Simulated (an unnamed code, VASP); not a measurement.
**Cu2O: VASP beside the unnamed code**

File INCAR:

```
PREC = Accurate
ENCUT = 600
EDIFF = 1E-6
ISMEAR = 0
SIGMA = 0.05
LREAL = False
LASPH = True
NELM = 120
ALGO = Normal
ISIF = 2
LWAVE = False
LCHARG = True
GGA = PE
LELF = True
LVHAR = True
NBANDS = 37
GGA_COMPAT = False
```

File KPOINTS:

```
regular mesh
0
Gamma
  8 8 8
```

The input POSCAR:

```
Cu2O
1.0
    4.2982410474      0.0000000000      0.0000000000
    0.0000000000      4.3412234579      0.0000000000
    0.0000000000      0.0000000000      4.2982410474
Cu O
4 2
Direct
    0.2500000000      0.2500000000      0.2500000000
    0.2500000000      0.7500000000      0.7500000000
    0.7500000000      0.7500000000      0.2500000000
    0.7500000000      0.2500000000      0.7500000000
    0.0000000000      0.0000000000      0.0000000000
    0.5000000000      0.5000000000      0.5000000000
```

Input for the unnamed code:

```yaml
crystal:
  lattice:
    - [4.2982410474, 0.0, 0.0]
    - [0.0, 4.3412234579, 0.0]
    - [0.0, 0.0, 4.2982410474]
  atoms:
    - { symbol: Cu, position: [0.25, 0.25, 0.25] }
    - { symbol: Cu, position: [0.25, 0.75, 0.75] }
    - { symbol: Cu, position: [0.75, 0.75, 0.25] }
    - { symbol: Cu, position: [0.75, 0.25, 0.75] }
    - { symbol: O, position: [0.0, 0.0, 0.0] }
    - { symbol: O, position: [0.5, 0.5, 0.5] }
basis:
  ecutwfc: 420
kpoints:
  mp_grid: { grid: [8, 8, 8] }
hamiltonian:
  xc: pbe
scf:
  occupations: { method: gaussian, width: 0.05 }
output:
  forces: true
  stress: true
  eigenvalues: true
  write_density: true
  write_potential: true
  elf: true
  volumetric_format: npy
```

Change from the starting cell: strain +0.0100 x Voigt [0, 1, 0, 0, 0, 0], atoms carried along.

Alike in both runs: task single point; functional PBE; k mesh 8 × 8 × 8; occupations gaussian, width 0.05 eV; no spin polarisation.

```csv
,VASP,unnamed code
version,VASP 6.6.1,unnamed code
potentials or method,"VASP PAW PBE potentials, release 64 (Cu, O)","scalar-relativistic, plane waves, PAW"
plane-wave cutoff (eV),600,420
valence electrons in the cell,56,88
```

The unnamed code gave:

```
gap on the k mesh at the Fermi level (eV)                     : 0.45
least direct gap on the mesh (eV)                             : 0.45
pressure (GPa)                                                : -1.1
traceless stress, the component that is largest in VASP (GPa) : -0.13
```

Problem. Estimate VASP's values.

Solution. gap on the k mesh at the Fermi level (eV): 0.45; least direct gap on the mesh (eV): 0.45; pressure (GPa): -0.5; traceless stress, the component that is largest in VASP (GPa): -0.12.

VASP's potentials hold 56 valence electrons a cell and the unnamed code's 88, so a difference there can come from the potentials and not from the codes.

How long it took:

|  | VASP | unnamed code |
| --- | --- | --- |
| wall time | not given | 52 s |
| run on | 1 core | 1 thread |
| processor | virtual AMD Turin | Intel Xeon at 2.5 GHz (Skylake/Cascade Lake) |
| launch command | `mpirun -np 1 vasp_std > vasp.out` | `dft run input.yaml --threads 1 --pin off --max-ram 2560MiB --backend cpu --events-out ev --progress --plain --runs-dir out` |

Each run was timed once on a shared host, so it is rough. A time includes anything else that the run computed. The unnamed code was a development build.
